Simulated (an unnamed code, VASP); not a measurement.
ZrS: VASP beside the unnamed code

File INCAR:

```
PREC = Accurate ; ENCUT = 520
EDIFF = 1E-6 ; ISMEAR = 0
SIGMA = 0.15 ; LREAL = F
LASPH = T ; NELM = 60
ALGO = Normal ; ISIF = 2
LWAVE = F ; LCHARG = F
GGA = PS ; NBANDS = 16
```

Contents of KPOINTS:

```
Automatic mesh
0
Gamma
  16 16 16
```

The input POSCAR:

```
ZrS
1.0
    0.0000000000      2.6867117507      2.5833766834
    2.4800416161      0.0000000000      2.5833766834
    2.4800416161      2.6867117507      0.0000000000
Zr S
1 1
Direct
    0.0000000000      0.0000000000      0.0000000000
    0.5000000000      0.5000000000      0.5000000000
```

Input for the unnamed code:

```yaml
crystal:
  lattice:
    - [0.0, 2.6867117507, 2.5833766834]
    - [2.4800416161, 0.0, 2.5833766834]
    - [2.4800416161, 2.6867117507, 0.0]
  atoms:
    - { symbol: Zr, position: [0.0, 0.0, 0.0] }
    - { symbol: S, position: [0.5, 0.5, 0.5] }
basis:
  ecutwfc: 420
kpoints:
  mp_grid: { grid: [16, 16, 16] }
hamiltonian:
  xc: pbesol
  pseudopotentials: { kind: paw, paw: { folder: soft_1 } }
scf:
  occupations: { method: gaussian, width: 0.15 }
output:
  forces: true
  stress: true
  eigenvalues: true
```

Change from the starting cell: strain +e along x and -e along y -0.0400, strain +e along z and -e/2 along x and y +0.0000.

Alike in both runs: task single point; functional PBEsol; k mesh 16 × 16 × 16; occupations gaussian, width 0.15 eV; no spin polarisation.

|  | VASP | unnamed code |
| --- | --- | --- |
| version | VASP 6.6.1 | unnamed code |
| potentials or method | VASP PAW PBE potentials, release 64 (Zr_sv, S) | scalar-relativistic, plane waves, PAW |
| plane-wave cutoff (eV) | 520 | 420 |
| valence electrons in the cell | 18 | 18 |

|  | VASP | unnamed code | unnamed code less VASP |
| --- | --- | --- | --- |
| gap on the k mesh at the Fermi level (eV) | none | none | - |
| pressure (GPa) | 2.4 | 2.2 | -0.20 |
| traceless stress, the component that is largest in VASP (GPa) | 13.74 | 13.66 | -0.076 |

VASP's potentials were made for PBE, not for PBEsol, and the unnamed code warns of the same on its side. A gap of «none» marks a metal or a gap that the smearing closes.

How long it took:

- unnamed code: 37 s of wall time on 1 thread of an Arm Neoverse N1, started by `dft run input.yaml --threads 1 --pin off --max-ram 2048MiB --backend cpu --events-out ev --progress --plain --runs-dir out`.

Each run was timed once on a host shared with other jobs, which can slow it. A run may also have computed things that aren't shown. The unnamed code was a development build. These times show the scale of the cost.
